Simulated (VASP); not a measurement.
Wanted: the native input for a VASP 6.6.1 run.

| Property | Result |
| --- | --- |
| Task | single point |
| Functional | PBE |
| Potentials or basis | VASP PAW PBE potentials, release 64 (Mg, Ni, S) |
| Cutoff | 520 eV |
| k mesh | 6 × 6 × 2 |
| Occupations | gaussian, width 0.2 eV |
| Spin | no spin polarisation |
| Dipole correction | no |
| Further INCAR settings | ALGO = Normal; EDIFF = 1e-07; NBANDS = 40 |

The structure of Mg5NiS6 lies in POSCAR:

```
Mg5NiS6
1.0
    3.6573029000      0.0000000000      0.0000000000
    0.0000000000      3.6573029000      0.0000000000
    0.0000000000      0.0000000000     15.3485626000
Mg Ni S
5 1 6
Direct
    0.0000000000      0.0000000000      0.6593200000
    0.5000000000      0.5000000000      0.8276610000
    0.0000000000      0.0000000000      0.0000000000
    0.5000000000      0.5000000000      0.1723390000
    0.0000000000      0.0000000000      0.3406800000
    0.5000000000      0.5000000000      0.5000000000
    0.0000000000      0.0000000000      0.8289310000
    0.5000000000      0.5000000000      0.0000000000
    0.0000000000      0.0000000000      0.1710690000
    0.5000000000      0.5000000000      0.3466370000
    0.0000000000      0.0000000000      0.5000000000
    0.5000000000      0.5000000000      0.6533630000
```

One way to write it, as run:

INCAR

```
SYSTEM = Mg5NiS6
PREC     = Accurate       ! precision mode
ENCUT    = 520            ! plane-wave cutoff, eV
EDIFF    = 1E-7           ! SCF threshold, eV
ISMEAR   = 0              ! smearing method
SIGMA    = 0.2            ! smearing width, eV
LREAL    = .FALSE.        ! projectors in reciprocal space
LASPH    = .TRUE.         ! aspherical terms in the spheres
NELM     = 100            ! most SCF steps
ALGO     = Normal         ! electronic algorithm
ISIF     = 2              ! what is computed and relaxed
LWAVE    = .FALSE.        ! write WAVECAR
LCHARG   = .FALSE.        ! write CHGCAR
GGA      = PE             ! functional
NBANDS   = 40             ! bands
```

KPOINTS

```
Automatic mesh
0
G
  6 6 2
  0 0 0
```

Potentials or basis: VASP PAW PBE potentials, release 64 (Mg, Ni, S).

Launch:

```console
$ cat potpaw_PBE.64/Mg/POTCAR potpaw_PBE.64/Ni/POTCAR potpaw_PBE.64/S/POTCAR > POTCAR
$ mpirun -np 1 vasp_std > vasp.out
```

It gave:

| Quantity | Value |
| --- | --- |
| Pressure | -0.2 GPa |
| Largest force | 0.042 eV/Å |
| Band gap on the k mesh | zero (bands 28 and 29 overlap by 1.41 eV) |

Caveat: the run has no spin polarisation.

Wall time 7.3 min on 1 thread of Oxide Virtual Turin-like Processor, on a shared host, peak memory 0.34 GiB.
